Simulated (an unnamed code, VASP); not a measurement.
**Te in VASP and in the unnamed code**

File INCAR:

```
  ALGO = Normal
  EDIFF = 1E-7
  ENCUT = 520
  ISIF = 2
  ISMEAR = -1
  LASPH = True
  LCHARG = False
  LREAL = False
  LWAVE = False
  NBANDS = 16
  NELM = 80
  PREC = Accurate
  SIGMA = 0.1
```

The input KPOINTS:

```
k-points
0
Gamma
  8 8 11
```

POSCAR

```
Te
1.0
    5.2446077532      0.0000000000      0.0000000000
   -2.6223038766      4.5419635471      0.0000000000
    0.0000000000      0.0000000000      3.1355386584
Te
3
Direct
    1.0000000000      0.0000000000      0.0000000000
    0.3333333333      0.6666666667      0.5000000000
    0.6666666667      0.3333333333      0.5000000000
```

Input for the unnamed code:

```yaml
crystal:
  lattice:
    - [5.2446077532, 0.0, 0.0]
    - [-2.6223038766, 4.5419635471, 0.0]
    - [0.0, 0.0, 3.1355386584]
  atoms:
    - { symbol: Te, position: [1.0, 0.0, 0.0] }
    - { symbol: Te, position: [0.3333333333, 0.6666666667, 0.5] }
    - { symbol: Te, position: [0.6666666667, 0.3333333333, 0.5] }
hamiltonian:
  xc: lda
  pseudopotentials:
    kind: paw
    paw:
      Te: "pseudopotentials/Te.paw"
basis:
  ecutwfc: 420
  fft_grid_basis: typed
kpoints:
  mp_grid: { grid: [8, 8, 11], shift: [0, 0, 0] }
magnetization:
  spin_polarized: false
scf:
  occupations: { method: fermi_dirac, width: 0.1 }
  lower_state_search: "off"
output:
  stress: true
```

Alike in both runs: task single point; functional LDA; k mesh 8 × 8 × 11; occupations fermi-dirac, width 0.1 eV; no spin polarisation.

|  | VASP | unnamed code |
| --- | --- | --- |
| version | VASP 6.6.1 | unnamed code |
| potentials or method | VASP PAW LDA potentials, release 64 (Te) | plane waves (420 eV) with PAW, scalar-relativistic |
| plane-wave cutoff (eV) | 520 | 420 |
| valence electrons in the cell | 18 | 48 |

```csv
,VASP,unnamed code,unnamed code less VASP
pressure (GPa),6.7,6.6,-0.11
"traceless stress, the component that is largest in VASP (GPa)",-2.21,-2.19,+0.022
```

The unnamed code warns that its potentials were made for another functional, while VASP's fit it. LDA's correlation is that of Perdew and Zunger in VASP and of Perdew and Wang (1992) in the unnamed code. VASP's potentials hold 18 valence electrons a cell and the unnamed code's 48, so a difference there can come from the potentials and not from the codes.

Neither program's run includes spin-orbit coupling.
